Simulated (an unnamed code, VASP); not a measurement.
Two plane-wave programs on Cd

```
Cd
1.0
     3.12529    0.00000    0.00000
    -1.56265    2.70658    0.00000
     0.00000    0.00000   10.20721
Cd
4
Direct
  0.00000 0.00000 0.00000
  0.00000 0.00000 0.50000
  0.33333 0.66667 0.25000
  0.66667 0.33333 0.75000
```

Alike in both runs: task relaxation of cell and atoms; functional RPBE; k mesh 12 × 12 × 3; occupations fermi-dirac, width 0.1 eV; no spin polarisation.

|  | VASP | unnamed code |
| --- | --- | --- |
| version | VASP 6.6.1 | unnamed code |
| potentials or method | VASP PAW PBE potentials, release 64 (Cd) | plane waves (420 eV) with PAW, scalar-relativistic |
| plane-wave cutoff (eV) | 600 | 420 |
| valence electrons in the cell | 48 | 80 |

```csv
,VASP,unnamed code,unnamed code less VASP
relaxed volume (Å³/atom),24.41,24.35,-0.054
relaxed length of the cell vector where the two differ most in proportion (Å),3.253,3.250,-0.0028
```

VASP's potentials were made for PBE, not for RPBE. VASP's potentials hold 48 valence electrons a cell and the unnamed code's 80, so a difference there can come from the potentials and not from the codes.

Cost of the runs:

- unnamed code: 13 s of wall time on 2 threads of an Intel Xeon 6975P-C (Granite Rapids), started by `dft run input.yaml --threads 2 --pin off --max-ram 5120MiB --backend cpu --events-out ev --progress --plain --runs-dir out`.

Each time is that of a single run on a host shared with other jobs, which can slow it. The unnamed code's time covers its whole relaxation, of 7 steps. The unnamed code was a development build. These times show the scale of the cost.
